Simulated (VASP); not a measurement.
Set up this calculation in VASP 6.6.1, as the native input.

| Item | Value |
| --- | --- |
| Task | single point |
| Functional | PBE |
| Potentials or basis | VASP PAW PBE potentials, release 64 (Be, Si) |
| Cutoff | 600 eV |
| k mesh | 12 × 12 × 12 |
| Occupations | gaussian, width 0.1 eV |
| Spin | no spin polarisation |
| Dipole correction | no |
| Further INCAR settings | ALGO = Normal; EDIFF = 1e-06; NBANDS = 10 |

The structure of BeSi lies in POSCAR:

```
BeSi
1.0
    1.2547670030      0.7244400669      3.9966652687
   -1.2547670030      0.7244400669      3.9966652687
    0.0000000000     -1.4488801339      3.9966652687
Be Si
1 1
Direct
    0.0000000000      0.0000000000      0.0000000000
    0.5000000000      0.5000000000      0.5000000000
```

These files were run (other wordings do the same):

INCAR

```
SYSTEM = BeSi
PREC = Accurate
ENCUT = 600
EDIFF = 1E-6
ISMEAR = 0
SIGMA = 0.1
LREAL = .FALSE.
LASPH = .TRUE.
NELM = 120
ALGO = Normal
ISIF = 2
LWAVE = .FALSE.
LCHARG = .TRUE.
GGA = PE
LELF = .TRUE.
LVHAR = .TRUE.
NBANDS = 10
GGA_COMPAT = .FALSE.
```

KPOINTS

```
Automatic mesh
0
G
  12 12 12
  0 0 0
```

Potentials or basis: VASP PAW PBE potentials, release 64 (Be, Si).

Command:

```console
$ cat potpaw_PBE.64/Be/POTCAR potpaw_PBE.64/Si/POTCAR > POTCAR
$ mpirun -np 1 vasp_std > vasp.out
```

It gave:

| Quantity | Value |
| --- | --- |
| Pressure | 4.8 GPa |
| Band gap on the k mesh | zero (bands 3 and 4 overlap by 6.72 eV) |

Caveat: the stress differs along the axes, from 1 to 7 GPa.

Wall time 55 s on 1 thread of Intel(R) Xeon(R) Processor (Emerald Rapids), with other jobs on the host, peak memory 0.22 GiB.
